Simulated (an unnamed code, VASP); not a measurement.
# Two plane-wave programs on GaMo

```
CELL_PARAMETERS angstrom
0.00000 2.62421 2.62421
2.62421 0.00000 2.62421
2.62421 2.62421 0.00000
ATOMIC_POSITIONS crystal
Ga 0.00000 0.00000 0.00000
Mo 0.25000 0.25000 0.25000
```

Change from the starting cell: species swapped into the HgS type (F-43m, No. 216).

Alike in both runs: task relaxation of cell and atoms; functional PBE; k mesh 6 × 6 × 6; occupations gaussian, width 0.2 eV; no spin polarisation.

|  | VASP | unnamed code |
| --- | --- | --- |
| version | VASP 6.6.1 | unnamed code |
| potentials or method | VASP PAW PBE potentials, release 64 (Ga_d, Mo_sv), cutoff 600 eV | scalar-relativistic, plane waves, PAW |
| valence electrons in the cell | 27 | 27 |

The unnamed code gave:

```
gap on the k mesh at the Fermi level, each at its own relaxed structure (eV) : none
relaxed volume (Å³/atom)                                                     : 23.19
relaxed cell length with the largest relative difference (Å)                 : 4.033
```

**Question.** Estimate VASP's values.

**Answer.** gap on the k mesh at the Fermi level, each at its own relaxed structure (eV): none; relaxed volume (Å³/atom): 23.32; relaxed cell length with the largest relative difference (Å): 4.040.

A gap of «none» marks a metal or a gap that the smearing closes.

Noted on VASP's run: the volume moved by over 15 %.

Cost of the runs:

- unnamed code: 14 s of wall time on 1 thread of an Arm Neoverse N1, started by `dft run input.yaml --threads 1 --pin off --max-ram 2560MiB --backend cpu --events-out ev --progress --plain --runs-dir out`.

Each run was timed once on a host shared with other jobs, which can slow it. The unnamed code's time covers its whole relaxation, of 5 steps. The unnamed code was a development build.
